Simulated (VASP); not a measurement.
# BN (Cm) in VASP: a series of runs

The runs below take BN through single point, with r2SCAN.

Everything below comes from runs of VASP 6.6.1. Logs are shortened: lines on timing, memory, paths and dates and some standing lists are left out, and cuts for length are marked.

### 1 The cell of the first run

The structure is monoclinic, space group Cm (No. 8). The conventional cell has a = 4.441 Å, b = 2.564 Å, c = 12.583 Å, α = 90.00°, β = 93.37°, γ = 90.00°. B (site symmetry m) has 4 N at 1.57 to 1.74 Å within 2.1 Å. B (site symmetry m) has 4 N at 1.57 Å within 2.1 Å. Within 2.1 Å of B (site symmetry m) lie 4 N at 1.57 Å. B (site symmetry m) has 4 N at 1.57 Å within 2.1 Å. B (site symmetry m) has 4 N at 1.57 Å within 2.1 Å. Within 2.1 Å of B (site symmetry m) lie 4 N at 1.57 Å. Within 2.1 Å of N (site symmetry m) lie 4 B at 1.57 Å. N (site symmetry m) has 4 B at 1.57 Å within 2.1 Å.

### 2 Single point, r2SCAN (the part above a cut slid along it)

POSCAR

```
BN
1.0
    1.8130010000     -1.8130010000      0.0000000000
    1.8130010000      0.0000000000     -1.8130010000
   10.2735514666      5.7412302667      5.7412302667
B N
6 6
Direct
    0.6146131933      0.6146131933      0.0624666667
   -0.7464701400     -0.7464701400      0.8958000000
    0.1423965267      0.1423965267      0.2291333333
    0.1979631933      0.1979631933      0.5624666667
   -0.3298201400     -0.3298201400      0.3958000000
   -0.2742534733     -0.2742534733      0.7291333333
    0.3021256933      0.3021256933      0.4374666667
    0.7743423600      0.7743423600      0.2708000000
   -0.1700909733     -0.1700909733      0.6041333333
   -0.1145243067     -0.1145243067      0.9374666667
   -0.6423076400     -0.6423076400      0.7708000000
    0.2465590267      0.2465590267      0.1041333333
```

INCAR.step1

```
SYSTEM = BN
PREC = Accurate
ENCUT = 520
ISMEAR = 0
SIGMA = 0.05
LREAL = .FALSE.
LASPH = .TRUE.
NELM = 60
NBANDS = 36
GGA = PE
ALGO = Normal
EDIFF = 1E-4
LWAVE = .TRUE.
LCHARG = .FALSE.
```

INCAR.step2

```
SYSTEM = BN
PREC = Accurate
ENCUT = 520
EDIFF = 1E-7
ISMEAR = 0
SIGMA = 0.05
LREAL = .FALSE.
LASPH = .TRUE.
NELM = 60
ALGO = Normal
ISIF = 2
LWAVE = .FALSE.
LCHARG = .FALSE.
METAGGA = R2SCAN
LMIXTAU = .TRUE.
NBANDS = 36
ISTART = 1
```

KPOINTS

```
regular mesh
0
G
  10 10 2
  0 0 0
```

Potentials or basis: VASP PAW PBE potentials, release 64 (B, N).

Launch:

```sh
$ cat potpaw_PBE.64/B/POTCAR potpaw_PBE.64/N/POTCAR > POTCAR
$ cp INCAR.step1 INCAR
$ mpirun -np 1 vasp_std > vasp.out
$ cp INCAR.step2 INCAR
$ mpirun -np 1 vasp_std > vasp.out
```

OUTCAR:

```text
SYSTEM = BN
   PREC = Accurate
   ENCUT = 520
   EDIFF = 1E-7
   ISMEAR = 0
   LREAL = .FALSE.
   LASPH = .TRUE.
   NELM = 60
   ISIF = 2
   METAGGA = R2SCAN
   ISTART = 1

 ion  position               nearest neighbor table
   1  0.615  0.615  0.062-  12 1.57  12 1.57  12 1.57  10 1.74
   2  0.254  0.254  0.896-  11 1.57  10 1.57  10 1.57  10 1.57
   3  0.142  0.142  0.229-  12 1.57   8 1.57   8 1.57   8 1.57
   4  0.198  0.198  0.562-   9 1.57   9 1.57   9 1.57   7 1.57
   5  0.670  0.670  0.396-   8 1.57   7 1.57   7 1.57   7 1.57
   6  0.726  0.726  0.729-   9 1.57  11 1.57  11 1.57  11 1.57
   7  0.302  0.302  0.437-   4 1.57   5 1.57   5 1.57   5 1.57
   8  0.774  0.774  0.271-   5 1.57   3 1.57   3 1.57   3 1.57
   9  0.830  0.830  0.604-   4 1.57   4 1.57   4 1.57   6 1.57
  10  0.885  0.885  0.937-   2 1.57   2 1.57   2 1.57   1 1.74
  11  0.358  0.358  0.771-   2 1.57   6 1.57   6 1.57   6 1.57
  12  0.247  0.247  0.104-   1 1.57   1 1.57   1 1.57   3 1.57

  LATTYP: Found a base centered monoclinic cell.
 ALAT       =     4.4409273532
 B/A-ratio  =     0.5773502692
 C/A-ratio  =     2.8333352943
 COS(beta)  =    -0.0588352534

  Lattice vectors:

 A1 = (   1.8130010000,  -1.8130010000,   0.0000000000)
 A2 = (   1.8130010000,   0.0000000000,  -1.8130010000)
 A3 = (   6.6475494666,   7.5542312667,   7.5542312667)

Analysis of symmetry for initial positions (statically):
=====================================================================
 Subroutine PRICEL returns:
 Original cell was already a primitive cell.

 Routine SETGRP: Setting up the symmetry group for a
 base centered monoclinic supercell.

 Subroutine GETGRP returns: Found  2 space group operations
 (whereof  2 operations were pure point group operations)
 out of a pool of  4 trial point group operations.

The static configuration has the point symmetry C_1h.

Analysis of symmetry for dynamics (positions and initial velocities):
=====================================================================
 Subroutine PRICEL returns:
 Original cell was already a primitive cell.

 Routine SETGRP: Setting up the symmetry group for a
 base centered monoclinic supercell.

 Subroutine GETGRP returns: Found  2 space group operations
 (whereof  2 operations were pure point group operations)
 out of a pool of  4 trial point group operations.

The dynamic configuration has the point symmetry C_1h.

 Subroutine INISYM returns: Found  2 space group operations
 (whereof  2 operations are pure point group operations),
 and found     1 'primitive' translations

----------------------------------------------------------------------------------------

                                     Primitive cell

  volume of cell :      71.5114

  direct lattice vectors                    reciprocal lattice vectors
     1.813001000 -1.813001000  0.000000000     0.145555169 -0.406016507  0.145555169
     1.813001000  0.000000000 -1.813001000     0.145555169  0.145555169 -0.406016507
    10.273551467  5.741230267  5.741230267     0.045964306  0.045964306  0.045964306

  length of vectors
     2.563970603  2.563970603 13.094629040     0.455216452  0.455216452  0.079612514

  position of ions in fractional coordinates (direct lattice)
     0.614613193  0.614613193  0.062466667
     0.253529860  0.253529860  0.895800000
     0.142396527  0.142396527  0.229133333
     0.197963193  0.197963193  0.562466667
     0.670179860  0.670179860  0.395800000
     0.725746527  0.725746527  0.729133333
     0.302125693  0.302125693  0.437466667
     0.774342360  0.774342360  0.270800000
     0.829909027  0.829909027  0.604133333
     0.885475693  0.885475693  0.937466667
     0.357692360  0.357692360  0.770800000
     0.246559027  0.246559027  0.104133333

  ion indices of the primitive-cell ions
   primitive index   ion index
                 1           1
                 2           2
                 3           3
                 4           4
                 5           5
                 6           6
                 7           7
                 8           8
                 9           9
                10          10
                11          11
                12          12

----------------------------------------------------------------------------------------

 KPOINTS: regular mesh

Automatic generation of k-mesh.
 Grid dimensions read from file:
 generate k-points for:   10   10    2

 Generating k-lattice:

  Cartesian coordinates                     Fractional coordinates (reciprocal lattice)
     0.014555517 -0.040601651  0.014555517     0.100000000  0.000000000 -0.000000000
     0.014555517  0.014555517 -0.040601651     0.000000000  0.100000000 -0.000000000
     0.022982153  0.022982153  0.022982153     0.000000000  0.000000000  0.500000000

  Length of vectors
     0.045521645  0.045521645  0.039806257

  Shift w.r.t. Gamma in fractional coordinates (k-lattice)
     0.000000000  0.000000000  0.000000000

 Subroutine IBZKPT returns following result:
 ===========================================

 Found     62 irreducible k-points:

 Following reciprocal coordinates:
            Coordinates               Weight
  0.000000  0.000000  0.000000      1.000000
  0.100000  0.000000  0.000000      4.000000
  0.200000  0.000000  0.000000      4.000000
  0.300000  0.000000  0.000000      4.000000
  0.400000  0.000000  0.000000      4.000000
  0.500000  0.000000  0.000000      2.000000
[... 16 lines left out ...]
  0.300000  0.300000  0.000000      2.000000
  0.400000  0.300000  0.000000      4.000000
 [... further k-points ...]
   k-points           NKPTS =     62   k-points in BZ     NKDIM =     62   number of bands    NBANDS=     36
   number of dos      NEDOS =    301   number of ions     NIONS =     12
   total plane-waves  NPLWV =  39200
   dimension x,y,z NGX =    20 NGY =   20 NGZ =   98
   dimension x,y,z NGXF=    40 NGYF=   40 NGZF=  196
   ions per type =               6   6
   NGX,Y,Z   is equivalent  to a cutoff of  12.97, 12.97, 12.44 a.u.
   NGXF,Y,Z  is equivalent  to a cutoff of  25.94, 25.94, 24.88 a.u.
 SYSTEM =  BN
   PREC   = accura    normal or accurate (medium, high low for compatibility)
   ISTART =      1    job   : 0-new  1-cont  2-samecut
   ICHARG =      0    charge: 1-file 2-atom 10-const
   ISPIN  =      1    spin polarized calculation?
   LNONCOLLINEAR =      F non collinear calculations
   LSORBIT =      F    spin-orbit coupling
   LASPH  =      T    aspherical Exc in radial PAW
   ENCUT  =  520.0 eV  38.22 Ry    6.18 a.u.   4.77  4.77 24.35*2*pi/ulx,y,z
   NELM   =     60;   NELMIN=  2; NELMDL=  0     # of ELM steps
   EDIFF  = 0.1E-06   stopping-criterion for ELM
   LREAL  =      F    real-space projection
   EDIFFG = 0.1E-05   stopping-criterion for IOM
   NSW    =      0    number of steps for IOM
   IBRION =     -1    ionic relax: 0-MD 1-quasi-New 2-CG
   NFREE  =      0    steps in history (QN), initial steepest desc. (CG)
   ISIF   =      2    stress and relaxation
   ISYM   =      2    0-nonsym 1-usesym 2-fastsym
   POTIM  = 0.5000    time-step for ionic-motion
   TEBEG  =    0.0;   TEEND  =   0.0 temperature during run
   PSTRESS=    0.0 pullay stress
   NELECT =      48.0000    total number of electrons
   NUPDOWN=      -1.0000    fix difference up-down
   EMIN   =  10.00;   EMAX   =-10.00  energy-range for DOS
   EFERMI =   0.00;   METHOD = LEGACY
   ISMEAR =     0;   SIGMA  =   0.05  broadening in eV -4-tet -1-fermi 0-gaus
   EFERMI_NEDOS =   21; number of points for ismear=-14 and -15
   IALGO  =     38    algorithm
   IMIX   =      4    mixing-type and parameters
     AMIX     =   0.40;   BMIX     =  1.00
     AMIX_MAG =   1.60;   BMIX_MAG =  1.00
  volume/ion in A,a.u.               =       5.96        40.22
  Fermi-wavevector in a.u.,A,eV,Ry     =   1.433387  2.708709 27.954506  2.054598
  Thomas-Fermi vector in A             =   2.552911
   LORBIT       =      0    0 simple, 1 ext, 2 COOP (PROOUT), +10 PAW based schemes
   METAGGA = R2SCAN    functional components
   LHFCALC =     F    Hartree Fock is set to
   AEXX    =    0.0000 exact exchange contribution
   IVDW    =     0    specifies the selected vdW correction
   LEPSILON=     F    determine dielectric tensor
   LRPA    =     F    only Hartree local field effects (RPA)
 non-spin polarized calculation
 Gauss-broadening in eV      SIGMA  =   0.05
  energy-cutoff  :      520.00
  volume of cell :       71.51
 maximum number of plane-waves:      1944
   NGX =  9   NGY =  9   NGZ = 49

 number of electron      47.9999998 magnetization

 Free energy of the ion-electron system (eV)
  ---------------------------------------------------
  ext. energy  EPLUGINS =         0.00000000
  ---------------------------------------------------
  free energy    TOTEN  =      -113.58087399 eV

  energy without entropy =     -113.58087399  energy(sigma->0) =     -113.58087399

 E-fermi :   7.7773     XC(G=0): -13.6146

 val. band max:        7.5048003051   @ k =   0.0000   0.0000   0.0000
 cond. band min:      10.9634378701   @ k =   0.5000   0.5000   0.0000
 fundamental gap:      3.4586375650
 Fermi energy:         7.7772694856

 k-point     1 :       0.0000    0.0000    0.0000
  band No.  band energies     occupation
      1     -14.0716      2.00000
      2     -13.3860      2.00000
      3     -13.2465      2.00000
      4     -11.4924      2.00000
      5     -11.3436      2.00000
      6      -9.7170      2.00000
[... 28 lines left out ...]
     35      17.9036      0.00000
     36      17.9068      0.00000

 k-point     2 :       0.1000    0.0000    0.0000
  band No.  band energies     occupation
      1     -13.8457      2.00000
      2     -13.2229      2.00000
      3     -12.9644      2.00000
      4     -11.4207      2.00000
      5     -11.0181      2.00000
      6      -9.5683      2.00000
[... 28 lines left out ...]
     35      18.2547      0.00000
     36      18.4961      0.00000
[... 817 lines left out ...]
     35      19.6096      0.00000
     36      19.8804      0.00000

 k-point    24 :       0.4000    0.3000    0.0000
  band No.  band energies     occupation
      1     -11.3560      2.00000
      2     -11.0665      2.00000
      3     -10.1665      2.00000
      4      -9.9525      2.00000
      5      -8.6396      2.00000
      6      -8.2690      2.00000
[... 28 lines left out ...]
     35      19.3525      0.00000
     36      19.9303      0.00000

 [... further k-points ...]
[... 5 lines left out ...]
  --------------------------------------------------------------------------------------
  -------------------------------------------------------------------------------------
  Total        1.6659891     -3.6607214     -3.6607214      3.3260704     -3.1695193      3.3260690
  in kB       37.3256477    -82.0166233    -82.0166233     74.5189358    -71.0114864     74.5189052
  external PRESSURE =     -42.2358663 kB  Pullay stress =       0.0000000 kB

 VOLUME and BASIS-vectors are now :
 -----------------------------------------------------------------------------
  energy-cutoff  :      520.00
  volume of cell :       71.51
      direct lattice vectors                 reciprocal lattice vectors
     1.813001000 -1.813001000  0.000000000     0.145555169 -0.406016507  0.145555169
     1.813001000  0.000000000 -1.813001000     0.145555169  0.145555169 -0.406016507
    10.273551467  5.741230267  5.741230267     0.045964306  0.045964306  0.045964306

 POSITION                                       TOTAL-FORCE (eV/Angst)
 -----------------------------------------------------------------------------------
      2.87034     -0.75566     -0.75566         2.757886     -1.096259     -1.096259
     10.12235      4.68334      4.68334         0.229585     -0.262815     -0.262815
      2.87034      1.05734      1.05734         0.190959      0.095606      0.095606
      6.49635      2.87034      2.87034         0.077728      0.073074      0.073074
      6.49635      1.05734      1.05734         0.087801      0.070146      0.070146
     10.12235      2.87034      2.87034         0.100125      0.053665      0.053665
      5.58984      1.96384      1.96384        -0.075292     -0.074950     -0.074950
      5.58984      0.15084      0.15084        -0.039317     -0.087539     -0.087539
      9.21585      1.96384      1.96384        -0.096013     -0.066357     -0.066357
     12.84185      3.77684      3.77684        -2.915973      1.072072      1.072072
      9.21585      3.77684      3.77684        -0.357316     -0.004677     -0.004677
      1.96384      0.15084      0.15084         0.039825      0.228036      0.228036
 -----------------------------------------------------------------------------------
    total drift:                                0.000126     -0.000271     -0.000271

  FREE ENERGIE OF THE ION-ELECTRON SYSTEM (eV)
  ---------------------------------------------------
  free  energy   TOTEN  =      -113.5808739869 eV

  energy  without entropy=     -113.5808739869  energy(sigma->0) =     -113.58087399
```

Wall time 8.1 min (1 thread of AMD EPYC 7R13 (Zen 3), shared host); peak memory 0.23 GiB.

What came out:

```
Free energy            : -113.5809 eV
Pressure               : -4.2 GPa
Largest force          : 3.287 eV/Å
Band gap on the k mesh : 3.46 eV (least direct gap 4.80 eV)
```

Forces on the atoms (eV/Å):
```
B    2.758 -1.096 -1.096
B    0.230 -0.263 -0.263
B    0.191  0.096  0.096
B    0.078  0.073  0.073
B    0.088  0.070  0.070
B    0.100  0.054  0.054
N   -0.075 -0.075 -0.075
N   -0.039 -0.088 -0.088
N   -0.096 -0.066 -0.066
N   -2.916  1.072  1.072
N   -0.357 -0.005 -0.005
N    0.040  0.228  0.228
```

Levels at points of the mesh, in eV from the valence-band top:
```tsv
k point	band 20	band 21	band 22	band 23	band 24	band 25	band 26	band 27	band 28	band 29
(0.00, 0.00, 0.00)	-0.85	-0.77	-0.44	-0.22	0.00	7.71	9.10	9.14	9.41	9.48
(0.50, 0.00, 0.00)	-3.82	-3.31	-2.95	-2.56	-2.32	5.21	5.64	7.52	7.62	8.16
(0.50, 0.50, 0.00)	-3.41	-3.39	-3.24	-2.31	-1.34	3.46	5.76	6.35	7.82	9.09
(0.00, 0.00, 0.50)	-1.03	-0.62	-0.59	-0.33	-0.30	7.73	9.05	9.17	9.46	9.49
(0.50, 0.00, 0.50)	-4.15	-3.44	-3.13	-2.56	-2.08	4.85	6.42	6.76	7.62	8.73
(0.50, 0.50, 0.50)	-4.05	-2.81	-2.74	-2.48	-1.46	3.62	5.16	7.12	7.73	8.29
```

Caveat: the cell differs from its parent crystal (the part above a cut slid along it); the stress differs along the axes, from -8 to 4 GPa; the PAW data sets were made with another functional, which shifts forces and pressure a little. A k mesh can miss the band edges.

(Part 1 of 2 ends here.)
